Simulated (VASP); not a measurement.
# Si3O (P1) in VASP: single point with PBE

Aim: the single point of Si3O with PBE.

All numbers are computed with VASP 6.6.1; they aren't measurements. Logs are shortened: lines on timing, memory, paths and dates and some standing lists are left out, and cuts for length are marked.

## (1) The cell of the first run

The typed cell holds 8 atoms: a = 3.562 Å, b = 4.308 Å, c = 9.007 Å, α = 80.24°, β = 87.05°, γ = 88.24°.

## (2) Single point, PBE

File INCAR:

```
PREC = Accurate
ENCUT = 520
EDIFF = 1E-6
ISMEAR = 0
SIGMA = 0.1
LREAL = F
LASPH = T
NELM = 80
ALGO = Fast
ISIF = 2
LWAVE = F
LCHARG = F
GGA = PE
NBANDS = 28
```

File KPOINTS:

```
regular mesh
0
Gamma
  10 10 4
```

File POSCAR:

```
Si3O
1.0
    3.5615622302      0.0024266722     -0.0116739845
    0.1294526062      4.3054114361     -0.0434816350
    0.4915804792      1.6020491615      8.8501220879
Si O
6 2
Direct
    0.5328087578      0.1611274494      0.7576426099
    0.6114647599      0.7295428000      0.3190502849
    0.0414456238      0.7870800727      0.7570280164
    0.6669128333      0.2745234482      0.1911709428
    0.5764090080      0.6439397989      0.5918908905
    0.3566723921      0.4542905032      0.9543818818
    0.0983856904      0.2494098653      0.1014946177
    0.1159009348      0.7000860625      0.3273407556
```

Potentials or basis: VASP PAW PBE potentials, release 64 (Si, O).

On the command line:

```sh
cat potpaw_PBE.64/Si/POTCAR potpaw_PBE.64/O/POTCAR > POTCAR
mpirun -np 1 vasp_std > vasp.out
```

OUTCAR:

```text
PREC = Accurate
   ENCUT = 520
   EDIFF = 1E-6
   ISMEAR = 0
   LREAL = F
   LASPH = T
   NELM = 80
   ISIF = 2
   GGA = PE

 ion  position               nearest neighbor table
   1  0.533  0.161  0.758-   5 2.35   3 2.39   6 2.39   3 2.42   5 2.88
   2  0.611  0.730  0.319-   8 1.77   8 1.80   5 2.42   4 2.43   4 2.44
   3  0.041  0.787  0.757-   1 2.39   6 2.39   1 2.42   5 2.44   5 2.48
   4  0.667  0.275  0.191-   7 1.71   7 2.23   2 2.43   2 2.44   6 2.45
   5  0.576  0.644  0.592-   1 2.35   2 2.42   3 2.44   3 2.48   1 2.88
   6  0.357  0.454  0.954-   7 1.71   3 2.39   1 2.39   4 2.45
   7  0.098  0.249  0.101-   6 1.71   4 1.71   4 2.23
   8  0.116  0.700  0.327-   2 1.77   2 1.80

  LATTYP: Found a triclinic cell.
 ALAT       =     9.0073788559
 B/A-ratio  =     0.4782275377
 C/A-ratio  =     0.3954071707
 COS(alpha) =     0.0307662272
 COS(beta)  =     0.0514756595
 COS(gamma) =     0.1694923634

  Lattice vectors:

 A1 = (  -0.4915804792,  -1.6020491615,  -8.8501220879)
 A2 = (  -0.1294526062,  -4.3054114361,   0.0434816350)
 A3 = (  -3.5615622302,  -0.0024266722,   0.0116739845)

Analysis of symmetry for initial positions (statically):
=====================================================================
 Subroutine PRICEL returns:
 Original cell was already a primitive cell.

 Routine SETGRP: Setting up the symmetry group for a
 triclinic supercell.

 Subroutine GETGRP returns: Found  1 space group operations
 (whereof  1 operations were pure point group operations)
 out of a pool of  2 trial point group operations.

The static configuration has the point symmetry C_1 .

Analysis of symmetry for dynamics (positions and initial velocities):
=====================================================================
 Subroutine PRICEL returns:
 Original cell was already a primitive cell.

 Routine SETGRP: Setting up the symmetry group for a
 triclinic supercell.

 Subroutine GETGRP returns: Found  1 space group operations
 (whereof  1 operations were pure point group operations)
 out of a pool of  2 trial point group operations.

The dynamic configuration has the point symmetry C_1 .

 Subroutine INISYM returns: Found  1 space group operations
 (whereof  1 operations are pure point group operations),
 and found     1 'primitive' translations

[... 107 lines left out ...]
   LREAL  =      F    real-space projection
   EDIFFG = 0.1E-04   stopping-criterion for IOM
   NSW    =      0    number of steps for IOM
   IBRION =     -1    ionic relax: 0-MD 1-quasi-New 2-CG
   NFREE  =      0    steps in history (QN), initial steepest desc. (CG)
   ISIF   =      2    stress and relaxation
   ISYM   =      2    0-nonsym 1-usesym 2-fastsym
   POTIM  = 0.5000    time-step for ionic-motion
   TEBEG  =    0.0;   TEEND  =   0.0 temperature during run
   PSTRESS=    0.0 pullay stress
   NELECT =      36.0000    total number of electrons
   NUPDOWN=      -1.0000    fix difference up-down
   EMIN   =  10.00;   EMAX   =-10.00  energy-range for DOS
   EFERMI =   0.00;   METHOD = LEGACY
   ISMEAR =     0;   SIGMA  =   0.10  broadening in eV -4-tet -1-fermi 0-gaus
   EFERMI_NEDOS =   21; number of points for ismear=-14 and -15
   IALGO  =     68    algorithm
   IMIX   =      4    mixing-type and parameters
     AMIX     =   0.40;   BMIX     =  1.00
     AMIX_MAG =   1.60;   BMIX_MAG =  1.00
  volume/ion in A,a.u.               =      17.00       114.70
  Fermi-wavevector in a.u.,A,eV,Ry     =   1.051209  1.986497 15.034986  1.105040
  Thomas-Fermi vector in A             =   2.186243
   LORBIT       =      0    0 simple, 1 ext, 2 COOP (PROOUT), +10 PAW based schemes
   GGA     = PE    functional components
   LHFCALC =     F    Hartree Fock is set to
   AEXX    =    0.0000 exact exchange contribution
   IVDW    =     0    specifies the selected vdW correction
   LEPSILON=     F    determine dielectric tensor
   LRPA    =     F    only Hartree local field effects (RPA)
 non-spin polarized calculation
 RMM-DIIS sequential band-by-band and
 Gauss-broadening in eV      SIGMA  =   0.10
  energy-cutoff  :      520.00
  volume of cell :      135.98
 maximum number of plane-waves:      3682
   NGX = 13   NGY = 17   NGZ = 33

 number of electron      35.9999995 magnetization

 Free energy of the ion-electron system (eV)
  ---------------------------------------------------
  ext. energy  EPLUGINS =         0.00000000
  ---------------------------------------------------
  free energy    TOTEN  =       -45.59387514 eV

  energy without entropy =      -45.58451287  energy(sigma->0) =      -45.58919400

 E-fermi :   5.6394     XC(G=0):  -9.4801

 val. band max:        5.6357620431   @ k =  -0.4000   0.0000   0.2500
 cond. band min:       5.6423541053   @ k =   0.0000   0.2000   0.2500
 fundamental gap:      0.0065920622
 Fermi energy:         5.6394076914

 k-point     1 :       0.0000    0.0000    0.0000
  band No.  band energies     occupation
      1     -15.3839      2.00000
      2     -13.4385      2.00000
      3      -6.8321      2.00000
      4      -3.9196      2.00000
      5      -2.2841      2.00000
      6      -1.8687      2.00000
[... 733 lines left out ...]
     27      10.9010      0.00000
     28      11.2947      0.00000

 [... further k-points ...]

------------------------ aborting loop because EDIFF is reached ----------------------------------------

  FORCE on cell =-STRESS in cart. coord.  units (eV):
  Direction    XX          YY          ZZ          XY          YZ          ZX
  --------------------------------------------------------------------------------------
  -------------------------------------------------------------------------------------
  Total        0.0684500     -0.1267065     -0.0330791      0.0118083     -0.0384639     -0.0659924
  in kB        0.8065363     -1.4929651     -0.3897661      0.1391356     -0.4532153     -0.7775788
  external PRESSURE =      -0.3587316 kB  Pullay stress =       0.0000000 kB

 VOLUME and BASIS-vectors are now :
 -----------------------------------------------------------------------------
  energy-cutoff  :      520.00
  volume of cell :      135.98
      direct lattice vectors                 reciprocal lattice vectors
     3.561562230  0.002426672 -0.011673984     0.280735493 -0.008582784 -0.014039812
     0.129452606  4.305411436 -0.043481635    -0.000295485  0.231851025 -0.041953261
     0.491580479  1.602049162  8.850122088     0.000368860  0.001127789  0.112768151

 POSITION                                       TOTAL-FORCE (eV/Angst)
 -----------------------------------------------------------------------------------
      2.29093      1.90879      6.69200        -0.000119      0.000836     -0.001953
      2.42905      3.65360      2.78477         0.007295     -0.004301      0.001859
      0.62164      4.60160      6.66508         0.002139      0.005074     -0.004441
      2.50477      1.48982      1.67216        -0.026202     -0.001366      0.024962
      2.42724      3.72206      5.20358         0.003494     -0.002734      0.002347
      1.79828      3.48574      8.42248         0.026082      0.004907     -0.038260
      0.43259      1.23665      0.88625        -0.001551     -0.002872      0.011784
      0.66433      3.53886      2.86521        -0.011137      0.000457      0.003702
 -----------------------------------------------------------------------------------
    total drift:                               -0.000068     -0.000264      0.000131

  FREE ENERGIE OF THE ION-ELECTRON SYSTEM (eV)
  ---------------------------------------------------
  free  energy   TOTEN  =       -45.5938751386 eV

  energy  without entropy=      -45.5845128707  energy(sigma->0) =      -45.58919400
```

It took 19 min on 1 thread of Oxide Virtual Turin-like, shared host; peak memory 0.61 GiB.

Results:

| Item | Value |
| --- | --- |
| Free energy | -45.5939 eV |
| Pressure | 0.0 GPa |
| Largest force | 0.047 eV/Å |
| Band gap on the k mesh | zero (bands 18 and 19 overlap by 0.79 eV) |

Forces on the atoms (eV/Å):
```
Si   0.000  0.001 -0.002
Si   0.007 -0.004  0.002
Si   0.002  0.005 -0.004
Si  -0.026 -0.001  0.025
Si   0.003 -0.003  0.002
Si   0.026  0.005 -0.038
O   -0.002 -0.003  0.012
O   -0.011  0.000  0.004
```

Stress tensor (GPa, compression positive):
```
 0.08  0.01 -0.08
 0.01 -0.15 -0.05
-0.08 -0.05 -0.04
```

Levels at points of the mesh, in eV from the Fermi level:
| k point | band 15 | band 16 | band 17 | band 18 | band 19 | band 20 | band 21 | band 22 |
| --- | --- | --- | --- | --- | --- | --- | --- | --- |
| (0.00, 0.00, 0.00) | -1.94 | -1.40 | -0.84 | 0.49 | 0.87 | 1.17 | 2.07 | 2.43 |
| (0.50, 0.00, 0.00) | -2.40 | -2.15 | -1.93 | -1.51 | 0.10 | 0.57 | 1.53 | 2.18 |
| (0.00, 0.50, 0.00) | -1.23 | -0.93 | -0.38 | 0.06 | 0.75 | 1.40 | 2.06 | 2.84 |
| (0.50, 0.50, 0.00) | -2.75 | -2.49 | -1.94 | -1.46 | 0.95 | 1.75 | 2.33 | 3.02 |
| (0.00, 0.00, 0.50) | -2.04 | -0.86 | -0.66 | 0.52 | 0.75 | 1.27 | 1.75 | 2.38 |
| (0.50, 0.00, 0.50) | -2.66 | -2.01 | -1.73 | -1.57 | -0.21 | 0.87 | 1.61 | 2.34 |
| (0.00, 0.50, 0.50) | -1.22 | -1.03 | -0.43 | 0.30 | 0.73 | 1.31 | 2.51 | 2.84 |
| (0.50, 0.50, 0.50) | -3.23 | -2.49 | -2.23 | -0.90 | 1.25 | 1.54 | 2.21 | 3.26 |
